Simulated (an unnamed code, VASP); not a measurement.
One calculation of Zn4SeS3, two programs

```
Zn Se S
1.0
    -2.75797    2.75797    5.51284
     2.75797   -2.75797    5.51284
     2.75797    2.75797   -5.51284
Zn Se S
4 1 3
Direct
  0.37010 0.88640 0.00000
  0.11360 0.11360 0.48371
  0.88640 0.37010 0.00000
  0.62990 0.62990 0.51629
  0.50000 0.50000 0.00000
  0.75000 0.25000 0.50000
  0.25000 0.75000 0.50000
  0.00000 0.00000 0.00000
```

Alike in both runs: functional PBE; k mesh 8 × 8 × 8; occupations gaussian, width 0.02 eV; no spin polarisation.

The unnamed code relaxed the structure, and its values are those at the end. VASP's run is a single point on that final structure, the one shown.

|  | VASP | unnamed code |
| --- | --- | --- |
| version | VASP 6.6.1 | unnamed code |
| potentials or method | VASP PAW PBE potentials, release 64 (Zn, Se, S) | scalar-relativistic, plane waves, PAW |
| plane-wave cutoff (eV) | 520 | 420 |
| valence electrons in the cell | 72 | 82 |

|  | VASP | unnamed code | unnamed code less VASP |
| --- | --- | --- | --- |
| gap on the k mesh at the Fermi level (eV) | 1.77 | 1.76 | -0.003 |
| least direct gap on the mesh (eV) | 1.77 | 1.76 | -0.003 |
| pressure (GPa) | 0.2 | 0.0 | -0.16 |

VASP's potentials hold 72 valence electrons a cell and the unnamed code's 82, so a difference there can come from the potentials and not from the codes.

Run times:

|  | unnamed code | VASP |
| --- | --- | --- |
| wall time | 13 s | not given |
| run on | 4 threads | 1 core |
| processor | Intel Xeon 6975P-C (Granite Rapids) | AMD EPYC 9755 |
| launch command | `dft run input.yaml --threads 4 --pin off --max-ram 8192MiB --backend cpu --events-out ev --progress --plain --runs-dir out` | `mpirun -np 1 vasp_std > vasp.out` |

Each run was timed once on a host shared with other jobs, which can slow it. The unnamed code's time covers its whole relaxation, of 2 steps. The unnamed code was a development build. These times show the scale of the cost.
